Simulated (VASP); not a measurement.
# RbLa2MoSe4: single point with PBE

Crystal: RbLa2MoSe4.

```xyz
8
Lattice="6.2971 3.6644 -0.0971 -2.1180 3.6973 0.0186 1.9959 1.2002 7.6835" Properties=species:S:1:pos:R:3 pbc="T T T"
Se    1.9114    3.7306    5.2498
Se    6.0383    3.6518    5.5266
Se    2.1175    1.4968    2.3530
Se    4.1576    4.8187    1.9639
La    6.1322    6.1293    3.6013
La    2.0300    5.9617    3.8682
Rb    8.1816    4.8133    7.5526
Mo    4.2324    4.8704    7.5315
```

```json
{"Program": "VASP 6.6.1", "Task": "single point", "Functional": "PBE", "Potentials or basis": "VASP PAW PBE potentials, release 64 (Se, La, Rb_sv, Mo_sv)", "Cutoff": "520 eV", "k mesh": "2 × 4 × 2", "Occupations": "fermi-dirac, width 0.1 eV", "Spin": "no spin polarisation", "Dipole correction": "no", "Further INCAR settings": "ALGO = Normal; EDIFF = 1e-06; NBANDS = 44"}
```

* Pressure: 2.2 GPa
* Largest force: 3.229 eV/Å
* Band gap on the k mesh: zero (an odd number of electrons rules out a gap without spin polarisation)

Forces on the atoms (eV/Å):
```
Se   0.490 -1.588  2.083
Se   0.039  0.149  1.416
Se  -1.492 -1.086 -2.650
Se  -0.942 -0.391 -0.434
La  -0.547  0.101  0.604
La   1.339  2.297 -0.368
Rb   0.499  0.233 -0.156
Mo   0.614  0.284 -0.494
```

Stress tensor (GPa, compression positive):
```
 4.68  2.14  2.18
 2.14  3.22  0.40
 2.18  0.40 -1.38
```

Levels at points of the mesh, in eV from the Fermi level:
| k point | band 30 | band 31 | band 32 | band 33 | band 34 | band 35 | band 36 | band 37 | band 38 | band 39 |
| --- | --- | --- | --- | --- | --- | --- | --- | --- | --- | --- |
| (0.00, 0.00, 0.00) | -2.21 | -1.96 | -1.83 | -0.80 | -0.29 | -0.02 | 0.14 | 0.30 | 0.62 | 0.94 |
| (0.50, 0.00, 0.00) | -2.64 | -2.15 | -2.06 | -0.67 | -0.18 | 0.01 | 0.21 | 0.62 | 0.79 | 1.01 |
| (0.00, 0.50, 0.00) | -2.60 | -2.39 | -2.15 | -0.21 | -0.14 | 0.13 | 0.32 | 0.34 | 1.26 | 1.42 |
| (0.50, 0.50, 0.00) | -2.75 | -2.33 | -2.16 | -0.35 | -0.30 | 0.27 | 0.47 | 0.53 | 0.98 | 1.05 |
| (0.00, 0.00, 0.50) | -2.54 | -2.10 | -1.98 | -0.69 | -0.08 | 0.01 | 0.22 | 0.49 | 0.80 | 1.40 |
| (0.50, 0.00, 0.50) | -2.44 | -2.15 | -2.00 | -0.76 | -0.07 | 0.01 | 0.14 | 0.18 | 0.85 | 0.94 |
| (0.00, 0.50, 0.50) | -2.74 | -2.49 | -2.13 | -0.37 | -0.27 | 0.24 | 0.35 | 0.68 | 1.02 | 1.08 |
| (0.50, 0.50, 0.50) | -2.29 | -2.09 | -2.05 | -0.66 | -0.53 | 0.22 | 0.32 | 0.40 | 0.95 | 1.29 |

It took 2.9 min on 1 thread of Intel(R) Xeon(R) 6975P-C (Granite Rapids), with other jobs on the host, peak memory 0.4 GiB.

Caveat: the k points lie up to 0.45 Å⁻¹ apart, too coarse for converged energies and pressures of a metal; spin-orbit coupling is left out, which moves the levels of the heavy elements; forces of over 1 eV/Å act on the atoms, so gaps and moduli don't describe the material at rest.
